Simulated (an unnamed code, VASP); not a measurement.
**Two plane-wave programs on Ga2B3**

INCAR

```
PREC     = Accurate       # precision mode
ENCUT    = 500            # plane-wave cutoff, eV
EDIFF    = 1E-7           # SCF threshold, eV
ISMEAR   = 0              # smearing method
SIGMA    = 0.1            # smearing width, eV
LREAL    = False          # projectors in reciprocal space
LASPH    = True           # aspherical terms in the spheres
NELM     = 120            # most SCF steps
ALGO     = Normal         # electronic algorithm
ISIF     = 3              # what is computed and relaxed
LWAVE    = False          # write WAVECAR
LCHARG   = False          # write CHGCAR
GGA      = PE             # functional
IBRION   = 2              # ionic algorithm
NSW      = 90             # ionic steps
EDIFFG   = -0.04          # ionic threshold
GGA_COMPAT= False        
NELMIN   = 4
```

File KPOINTS:

```
regular mesh
0
Gamma
  6 6 6
```

The input POSCAR:

```
Ga2B3
1.0
    1.5105687757      0.8721272892      7.0022525196
   -1.5105687757      0.8721272892      7.0022525196
    0.0000000000     -1.7442545785      7.0022525196
Ga B
2 3
Direct
    0.4000000000      0.4000000000      0.4000000000
    0.6000000000      0.6000000000      0.6000000000
    0.0000000000      0.0000000000      0.0000000000
    0.2095000000      0.2095000000      0.2095000000
    0.7905000000      0.7905000000      0.7905000000
```

Input for the unnamed code:

```yaml
crystal:
  lattice:
    - [1.5105687757, 0.8721272892, 7.0022525196]
    - [-1.5105687757, 0.8721272892, 7.0022525196]
    - [0.0, -1.7442545785, 7.0022525196]
  atoms:
    - { symbol: Ga, position: [0.4, 0.4, 0.4] }
    - { symbol: Ga, position: [0.6, 0.6, 0.6] }
    - { symbol: B, position: [0.0, 0.0, 0.0] }
    - { symbol: B, position: [0.2095, 0.2095, 0.2095] }
    - { symbol: B, position: [0.7905, 0.7905, 0.7905] }
basis:
  ecutwfc: 420
kpoints:
  mp_grid: { grid: [6, 6, 6] }
hamiltonian:
  xc: pbe
scf:
  occupations: { method: gaussian, width: 0.1 }
  lower_state_search: "off"
output:
  forces: true
  stress: true
  eigenvalues: true
relax:
  adjacent_minimum: "off"
  f_tol: 0.04
  max_steps: 70
  cell: { stress_tol: 0.4 }
```

Alike in both runs: task relaxation of cell and atoms; functional PBE; k mesh 6 × 6 × 6; occupations gaussian, width 0.1 eV; no spin polarisation.

```csv
,VASP,unnamed code
version,VASP 6.6.1,unnamed code
potentials or method,"VASP PAW PBE potentials, release 64 (Ga_d, B)","scalar-relativistic, plane waves, PAW"
plane-wave cutoff (eV),500,420
valence electrons in the cell,35,35
```

VASP gave:

- gap on the k mesh at the Fermi level, each at its own relaxed structure (eV): none
- relaxed volume (Å³/atom): 10.66
- relaxed length of the cell vector where the two differ most in proportion (Å): 6.825

Question: Which values does the unnamed code return?

Answer: gap on the k mesh at the Fermi level, each at its own relaxed structure (eV): none; relaxed volume (Å³/atom): 10.61; relaxed length of the cell vector where the two differ most in proportion (Å): 6.807.

A gap of «none» marks a metal or a gap that the smearing closes.

The k mesh is coarse, so the values compare programs but aren't converged.

Run times:

- unnamed code: 29 s of wall time on 1 thread of an Arm Neoverse V1, started by `dft run input.yaml --threads 1 --pin off --max-ram 2560MiB --backend cpu --events-out ev --progress --plain --runs-dir out`.

Each time is that of a single run on a shared host, so it is rough. The unnamed code's time covers its whole relaxation, of 9 steps. The unnamed code was a development build. These times show the scale of the cost.
